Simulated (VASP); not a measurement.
Here is a VASP 6.6.1 calculation.

The input INCAR:

```
SYSTEM = TlF3
ALGO = Normal
EDIFF = 1E-6
ENCUT = 520
GGA = PE
ISIF = 2
ISMEAR = 0
LASPH = .True.
LCHARG = .False.
LREAL = .False.
LWAVE = .False.
NBANDS = 25
NELM = 100
PREC = Accurate
SIGMA = 0.01
```

Contents of KPOINTS:

```
k-points
0
Gamma
  1 1 1
  0 0 0
```

The input POSCAR:

```
TlF3
1.0
   11.9000000000      0.0000000000      0.0000000000
    0.0000000000      9.0000000000      0.0000000000
    0.0000000000      0.0000000000     12.6200000000
Tl F
1 3
Direct
    0.4518411800      0.5000000000      0.4998296400
    0.3781512600      0.5000000000      0.6430816200
    0.3781512600      0.5000000000      0.3565768600
    0.6214554600      0.5000000000      0.4998296400
```

Potentials or basis: VASP PAW PBE potentials, release 64 (Tl_d, F).

The run is started by

```sh
$ cat potpaw_PBE.64/Tl_d/POTCAR potpaw_PBE.64/F/POTCAR > POTCAR
$ mpirun -np 1 vasp_gam > vasp.out
```

(1) Estimate the gap between the frontier levels.

(2) Predict the largest force.

Answers

(1) 3.34 eV.

(2) 0.417 eV/Å.

Caveat: spin-orbit coupling is left out, which moves the levels of the heavy elements.

Cost: the PBE single point behind this (4 atoms in its input) took 2.3 min of wall time on one MPI rank of Intel Xeon Platinum 8488C (Sapphire Rapids). The host was shared with other jobs.
